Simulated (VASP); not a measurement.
# FeNi3 (P1) in VASP: single point with LDA

Aim: the single point of FeNi3 with LDA.

All numbers are computed with VASP 6.6.1; they aren't measurements. Logs are shortened: lines on timing, memory, paths and dates and some standing lists are left out, and cuts for length are marked.

### Step 1. The cell of the first run

The typed cell holds 4 atoms: a = 3.946 Å, b = 3.946 Å, c = 3.946 Å, α = 60.00°, β = 60.00°, γ = 60.00°.

### Step 2. Single point, LDA, collinear spin, ferromagnetic start

The input, INCAR:

```
SYSTEM = FeNi3
PREC     = Accurate       ! precision mode
ENCUT    = 600            ! plane-wave cutoff, eV
EDIFF    = 1E-6           ! SCF threshold, eV
ISMEAR   = -1             ! smearing method
SIGMA    = 0.1            ! smearing width, eV
LREAL    = .False.        ! projectors in reciprocal space
LASPH    = .True.         ! aspherical terms in the spheres
NELM     = 200            ! most SCF steps
ALGO     = Normal         ! electronic algorithm
ISIF     = 2              ! what is computed and relaxed
LWAVE    = .False.        ! write WAVECAR
LCHARG   = .False.        ! write CHGCAR
ISPIN    = 2              ! spin polarisation
MAGMOM   = 3.5 1.5 1.5 1.5 ! initial moments
LORBIT   = 11             ! projections on sites
LMAXMIX  = 4              ! l up to which the mixer works
NBANDS   = 31             ! bands
GGA_COMPAT= .False.
```

The input, KPOINTS:

```
regular mesh
0
Gamma
  5 5 5
  0 0 0
```

The input, POSCAR:

```
FeNi3
1.0
    0.0000000000      2.7903700000      2.7903700000
    2.7903700000      0.0000000000      2.7903700000
    2.7903700000      2.7903700000      0.0000000000
Fe Ni
1 3
Direct
   -0.0031027792     -0.0040728829      0.0009610756
    0.7471963463      0.7463044448      0.7501970528
    0.2471806674      0.2458542517      0.2508605010
    0.4971534749      0.4956149223      0.5007695004
```

Potentials or basis: VASP PAW LDA potentials, release 64 (Fe, Ni).

Started as:

```console
cat potpaw_LDA.64/Fe/POTCAR potpaw_LDA.64/Ni/POTCAR > POTCAR
mpirun -np 1 vasp_std > vasp.out
```

OUTCAR:

```text
SYSTEM = FeNi3
   PREC = Accurate
   ENCUT = 600
   EDIFF = 1E-6
   ISMEAR = -1
   LREAL = .False.
   LASPH = .True.
   NELM = 200
   ISIF = 2
   ISPIN = 2
   LORBIT = 11

 ion  position               nearest neighbor table
   1  0.997  0.996  0.001-   2 2.41   3 2.42   3 2.42   2 2.42   3 2.42   3 2.42   2 2.42   2 2.42
                             4 2.79   4 2.79   4 2.79   4 2.79   4 2.79   4 2.79
   2  0.747  0.746  0.750-   1 2.41   4 2.41   4 2.42   1 2.42   4 2.42   1 2.42   1 2.42   4 2.42
                             3 2.79   3 2.79   3 2.79   3 2.79   3 2.79   3 2.79
   3  0.247  0.246  0.251-   4 2.42   1 2.42   4 2.42   1 2.42   4 2.42   1 2.42   1 2.42   4 2.42
                             2 2.79   2 2.79   2 2.79   2 2.79   2 2.79   2 2.79
   4  0.497  0.496  0.501-   2 2.41   3 2.42   2 2.42   3 2.42   3 2.42   2 2.42   3 2.42   2 2.42
                             1 2.79   1 2.79   1 2.79   1 2.79   1 2.79   1 2.79

  LATTYP: Found a face centered cubic cell.
 ALAT       =     5.5807400000

  Lattice vectors:

 A1 = (   0.0000000000,   2.7903700000,   2.7903700000)
 A2 = (   2.7903700000,   0.0000000000,   2.7903700000)
 A3 = (   2.7903700000,   2.7903700000,   0.0000000000)

Analysis of symmetry for initial positions (statically):
=====================================================================
 Subroutine PRICEL returns:
 Original cell was already a primitive cell.

 Routine SETGRP: Setting up the symmetry group for a
 face centered cubic supercell.

 Subroutine GETGRP returns: Found  1 space group operations
 (whereof  1 operations were pure point group operations)
 out of a pool of 48 trial point group operations.

The static configuration has the point symmetry C_1 .

Analysis of symmetry for dynamics (positions and initial velocities):
=====================================================================
 Subroutine PRICEL returns:
 Original cell was already a primitive cell.

 Routine SETGRP: Setting up the symmetry group for a
 face centered cubic supercell.

 Subroutine GETGRP returns: Found  1 space group operations
 (whereof  1 operations were pure point group operations)
 out of a pool of 48 trial point group operations.

The dynamic configuration has the point symmetry C_1 .

Analysis of structural, dynamic, and magnetic symmetry:
=====================================================================
 Subroutine PRICEL returns:
 Original cell was already a primitive cell.

 Routine SETGRP: Setting up the symmetry group for a
 face centered cubic supercell.

 Subroutine GETGRP returns: Found  1 space group operations
 (whereof  1 operations were pure point group operations)
 out of a pool of 48 trial point group operations.

The overall configuration has the point symmetry C_1 .

 Subroutine INISYM returns: Found  1 space group operations
 (whereof  1 operations are pure point group operations),
 and found     1 'primitive' translations

----------------------------------------------------------------------------------------

                                     Primitive cell

  volume of cell :      43.4526

  direct lattice vectors                    reciprocal lattice vectors
     0.000000000  2.790370000  2.790370000    -0.179187706  0.179187706  0.179187706
     2.790370000  0.000000000  2.790370000     0.179187706 -0.179187706  0.179187706
     2.790370000  2.790370000  0.000000000     0.179187706  0.179187706 -0.179187706

  length of vectors
     3.946179098  3.946179098  3.946179098     0.310362211  0.310362211  0.310362211

  position of ions in fractional coordinates (direct lattice)
     0.996897221  0.995927117  0.000961076
     0.747196346  0.746304445  0.750197053
     0.247180667  0.245854252  0.250860501
     0.497153475  0.495614922  0.500769500

  ion indices of the primitive-cell ions
   primitive index   ion index
                 1           1
                 2           2
                 3           3
                 4           4

----------------------------------------------------------------------------------------

 KPOINTS: regular mesh

Automatic generation of k-mesh.
 Grid dimensions read from file:
 generate k-points for:    5    5    5

 Generating k-lattice:

  Cartesian coordinates                     Fractional coordinates (reciprocal lattice)
    -0.035837541  0.035837541  0.035837541     0.200000000  0.000000000  0.000000000
     0.035837541 -0.035837541  0.035837541     0.000000000  0.200000000  0.000000000
     0.035837541  0.035837541 -0.035837541     0.000000000  0.000000000  0.200000000

  Length of vectors
     0.062072442  0.062072442  0.062072442

  Shift w.r.t. Gamma in fractional coordinates (k-lattice)
     0.000000000  0.000000000  0.000000000

 Subroutine IBZKPT returns following result:
 ===========================================

 Found     63 irreducible k-points:

 Following reciprocal coordinates:
            Coordinates               Weight
  0.000000  0.000000  0.000000      1.000000
  0.200000  0.000000  0.000000      2.000000
  0.000000  0.200000  0.000000      2.000000
  0.000000  0.000000  0.200000      2.000000
  0.200000  0.200000  0.200000      2.000000
  0.400000  0.000000  0.000000      2.000000
[... 16 lines left out ...]
  0.200000  0.400000  0.400000      2.000000
  0.400000  0.000000  0.200000      2.000000
 [... further k-points ...]
   k-points           NKPTS =     63   k-points in BZ     NKDIM =     63   number of bands    NBANDS=     31
   number of dos      NEDOS =    301   number of ions     NIONS =      4
   total plane-waves  NPLWV =  32768
   dimension x,y,z NGX =    32 NGY =   32 NGZ =   32
   dimension x,y,z NGXF=    64 NGYF=   64 NGZF=   64
   ions per type =               1   3
   NGX,Y,Z   is equivalent  to a cutoff of  13.48, 13.48, 13.48 a.u.
   NGXF,Y,Z  is equivalent  to a cutoff of  26.96, 26.96, 26.96 a.u.
 SYSTEM =  FeNi3
   PREC   = accura    normal or accurate (medium, high low for compatibility)
   ISTART =      0    job   : 0-new  1-cont  2-samecut
   ICHARG =      2    charge: 1-file 2-atom 10-const
   ISPIN  =      2    spin polarized calculation?
   LNONCOLLINEAR =      F non collinear calculations
   LSORBIT =      F    spin-orbit coupling
   LASPH  =      T    aspherical Exc in radial PAW
   ENCUT  =  600.0 eV  44.10 Ry    6.64 a.u.   7.88  7.88  7.88*2*pi/ulx,y,z
   NELM   =    200;   NELMIN=  2; NELMDL= -5     # of ELM steps
   EDIFF  = 0.1E-05   stopping-criterion for ELM
   LREAL  =      F    real-space projection
   EDIFFG = 0.1E-04   stopping-criterion for IOM
   NSW    =      0    number of steps for IOM
   IBRION =     -1    ionic relax: 0-MD 1-quasi-New 2-CG
   NFREE  =      0    steps in history (QN), initial steepest desc. (CG)
   ISIF   =      2    stress and relaxation
   ISYM   =      2    0-nonsym 1-usesym 2-fastsym
   POTIM  = 0.5000    time-step for ionic-motion
   TEBEG  =    0.0;   TEEND  =   0.0 temperature during run
   PSTRESS=    0.0 pullay stress
   NELECT =      38.0000    total number of electrons
   NUPDOWN=      -1.0000    fix difference up-down
   EMIN   =  10.00;   EMAX   =-10.00  energy-range for DOS
   EFERMI =   0.00;   METHOD = LEGACY
   ISMEAR =    -1;   SIGMA  =   0.10  broadening in eV -4-tet -1-fermi 0-gaus
   EFERMI_NEDOS =   21; number of points for ismear=-14 and -15
   IALGO  =     38    algorithm
   IMIX   =      4    mixing-type and parameters
     AMIX     =   0.40;   BMIX     =  1.00
     AMIX_MAG =   1.60;   BMIX_MAG =  1.00
  volume/ion in A,a.u.               =      10.86        73.31
  Fermi-wavevector in a.u.,A,eV,Ry     =   1.565540  2.958442 33.346740  2.450916
  Thomas-Fermi vector in A             =   2.668001
   LORBIT       =     11    0 simple, 1 ext, 2 COOP (PROOUT), +10 PAW based schemes
   GGA     = CA    functional components
   LHFCALC =     F    Hartree Fock is set to
   AEXX    =    0.0000 exact exchange contribution
   IVDW    =     0    specifies the selected vdW correction
   LEPSILON=     F    determine dielectric tensor
   LRPA    =     F    only Hartree local field effects (RPA)
 spin polarized calculation
  energy-cutoff  :      600.00
  volume of cell :       43.45
 maximum number of plane-waves:      1467
   NGX = 15   NGY = 15   NGZ = 15

 number of electron      38.0000003 magnetization       4.0869514

 Free energy of the ion-electron system (eV)
  ---------------------------------------------------
  ext. energy  EPLUGINS =         0.00000000
  ---------------------------------------------------
  free energy    TOTEN  =       -28.73207212 eV

  energy without entropy =      -28.57903330  energy(sigma->0) =      -28.65555271

 E-fermi :   8.4123     XC(G=0): -13.6300

 val. band max:        8.3713118681   @ k =  -0.4000   0.2000  -0.4000
 cond. band min:       8.4295095400   @ k =  -0.4000   0.2000  -0.4000
 fundamental gap:      0.0581976719
 Fermi energy:         8.4123195764

 spin component 1

 k-point     1 :       0.0000    0.0000    0.0000
  band No.  band energies     occupation
      1      -0.6266      1.00000
      2       3.7671      1.00000
      3       3.7671      1.00000
      4       4.8851      1.00000
      5       4.8852      1.00000
      6       4.8855      1.00000
[... 23 lines left out ...]
     30      18.0823      0.00000
     31      18.0827      0.00000

 k-point     2 :       0.2000    0.0000    0.0000
  band No.  band energies     occupation
      1      -0.0087      1.00000
      2       3.9914      1.00000
      3       3.9915      1.00000
      4       4.5758      1.00000
      5       4.8441      1.00000
      6       4.8443      1.00000
[... 740 lines left out ...]
 k-point    24 :       0.4000    0.0000    0.2000
  band No.  band energies     occupation
      1       1.4992      1.00000
      2       3.8626      1.00000
      3       4.0769      1.00000
      4       4.4559      1.00000
      5       4.5264      1.00000
      6       4.8983      1.00000
[... 23 lines left out ...]
     30      23.8761      0.00000
     31      24.7984      0.00000

 [... further k-points ...]

 spin component 2

 k-point     1 :       0.0000    0.0000    0.0000
  band No.  band energies     occupation
      1      -0.4779      1.00000
      2       4.5141      1.00000
      3       4.5142      1.00000
      4       5.5714      1.00000
      5       5.5714      1.00000
      6       5.5716      1.00000
[... 23 lines left out ...]
     30      18.3393      0.00000
     31      18.3398      0.00000

 k-point     2 :       0.2000    0.0000    0.0000
  band No.  band energies     occupation
      1       0.1417      1.00000
      2       4.7447      1.00000
      3       4.7448      1.00000
      4       5.2966      1.00000
      5       5.5771      1.00000
      6       5.5773      1.00000
[... 740 lines left out ...]
 k-point    24 :       0.4000    0.0000    0.2000
  band No.  band energies     occupation
      1       1.6690      1.00000
      2       4.4402      1.00000
      3       4.7914      1.00000
      4       5.0097      1.00000
      5       5.3063      1.00000
      6       5.6930      1.00000
[... 23 lines left out ...]
     30      24.1863      0.00000
     31      25.0803      0.00000

 [... further k-points ...]

------------------------ aborting loop because EDIFF is reached ----------------------------------------

  FORCE on cell =-STRESS in cart. coord.  units (eV):
  Direction    XX          YY          ZZ          XY          YZ          ZX
  --------------------------------------------------------------------------------------
  -------------------------------------------------------------------------------------
  Total       -3.1614687     -3.1613527     -3.1617728     -0.0013091      0.0003278      0.0014103
  in kB     -116.5692727   -116.5649958   -116.5804865     -0.0482685      0.0120881      0.0519996
  external PRESSURE =    -116.5715850 kB  Pullay stress =       0.0000000 kB

 VOLUME and BASIS-vectors are now :
 -----------------------------------------------------------------------------
  energy-cutoff  :      600.00
  volume of cell :       43.45
      direct lattice vectors                 reciprocal lattice vectors
     0.000000000  2.790370000  2.790370000    -0.179187706  0.179187706  0.179187706
     2.790370000  0.000000000  2.790370000     0.179187706 -0.179187706  0.179187706
     2.790370000  2.790370000  0.000000000     0.179187706  0.179187706 -0.179187706

 POSITION                                       TOTAL-FORCE (eV/Angst)
 -----------------------------------------------------------------------------------
      2.78169      2.78439      5.56072        -0.005821     -0.002156      0.007000
      4.17579      4.17828      4.16742         0.002112      0.009137     -0.012627
      1.38602      1.38972      1.37575        -0.001833     -0.002921     -0.003999
      2.78028      2.78457      2.77019         0.005542     -0.004060      0.009626
 -----------------------------------------------------------------------------------
    total drift:                                0.000300      0.000246      0.000446

  FREE ENERGIE OF THE ION-ELECTRON SYSTEM (eV)
  ---------------------------------------------------
  free  energy   TOTEN  =       -28.7320721184 eV

  energy  without entropy=      -28.5790332986  energy(sigma->0) =      -28.65555271

 total charge

# of ion       s       p       d       tot
------------------------------------------
    1        0.475   0.513   6.182   7.170
    2        0.516   0.526   8.349   9.390
    3        0.516   0.526   8.349   9.390
    4        0.498   0.510   8.380   9.388
--------------------------------------------------
tot          2.005   2.074  31.260  35.338

 magnetization (x)

# of ion       s       p       d       tot
------------------------------------------
    1        0.006  -0.000   2.650   2.655
    2       -0.007  -0.026   0.601   0.568
    3       -0.007  -0.026   0.601   0.568
    4       -0.014  -0.026   0.310   0.270
--------------------------------------------------
tot         -0.023  -0.078   4.161   4.061
```

It took 5.2 min on 1 thread of Intel Xeon 8481C, shared host; peak memory 0.27 GiB.

Results:

| Quantity | Value |
| --- | --- |
| Free energy | -28.7321 eV |
| Pressure | -11.7 GPa |
| Largest force | 0.016 eV/Å |
| Net moment | 4.09 μB per cell |
| Site moments | Fe +2.65; Ni +0.57, +0.27 (each value once) μB |
| Valence electrons inside the program's atomic spheres | Fe 7.17; Ni 9.39 |

Forces on the atoms (eV/Å):
```
Fe  -0.006 -0.002  0.007
Ni   0.002  0.009 -0.013
Ni  -0.002 -0.003 -0.004
Ni   0.006 -0.004  0.010
```

Caveat: the k points lie up to 0.39 Å⁻¹ apart.
